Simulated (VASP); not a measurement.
SiO2: single point with LDA

The system is SiO2.

```xyz
9
Lattice="5.0100 0.0000 0.0000 -2.5050 4.3388 0.0000 0.0000 0.0000 5.4700" Properties=species:S:1:pos:R:3 pbc="T T T"
Si    2.6076    0.0000    1.8233
Si   -1.3038    2.2582    3.6467
Si    1.2012    2.0806    0.0000
O     1.6704    0.7230    0.7280
O     3.5487    1.0852    2.5513
O     2.2959    2.5306    4.3746
O    -0.2091    1.8081    4.7420
O    -0.8346    3.6158    2.9187
O     1.0437    3.2536    1.0954
```

| Item | Value |
| --- | --- |
| Program | VASP 6.6.1 |
| Task | single point |
| Functional | LDA |
| Potentials or basis | VASP PAW LDA potentials, release 64 (Si, O) |
| Cutoff | 600 eV |
| k mesh | 6 × 6 × 4 |
| Occupations | gaussian, width 0.02 eV |
| Spin | no spin polarisation |

* Pressure: -1.9 GPa
* Largest force: 0.014 eV/Å
* Band gap on the k mesh: 5.59 eV (least direct gap 5.97 eV)

Forces on the atoms (eV/Å):
```
Si   0.014  0.000  0.000
Si  -0.007  0.012  0.000
Si  -0.007 -0.012  0.000
O    0.004 -0.006 -0.002
O    0.003  0.006 -0.002
O   -0.007  0.000 -0.002
O   -0.007  0.000  0.002
O    0.004  0.006  0.002
O    0.003 -0.006  0.002
```

Stress tensor (GPa, compression positive):
```
-1.99  0.00  0.00
 0.00 -1.99  0.00
 0.00  0.00 -1.66
```

Levels at points of the mesh, in eV from the valence-band top:
| k point | band 20 | band 21 | band 22 | band 23 | band 24 | band 25 | band 26 | band 27 | band 28 | band 29 |
| --- | --- | --- | --- | --- | --- | --- | --- | --- | --- | --- |
| (0.00, 0.00, 0.00) | -0.96 | -0.96 | -0.44 | -0.38 | -0.38 | 5.59 | 8.88 | 8.88 | 9.12 | 9.12 |
| (0.50, 0.00, 0.00) | -1.13 | -1.10 | -0.88 | -0.27 | 0.00 | 7.73 | 8.50 | 9.38 | 9.38 | 9.81 |
| (0.00, 0.00, 0.50) | -1.69 | -1.18 | -0.14 | -0.09 | -0.09 | 7.47 | 7.47 | 8.47 | 9.47 | 9.47 |
| (0.50, 0.00, 0.50) | -1.24 | -0.89 | -0.76 | -0.64 | -0.24 | 8.56 | 8.99 | 9.16 | 9.28 | 9.71 |

Run time: 87 s on 1 thread of Intel(R) Xeon(R) Processor (Emerald Rapids), on a shared host, peak memory 0.25 GiB.

A k mesh can miss the band edges.
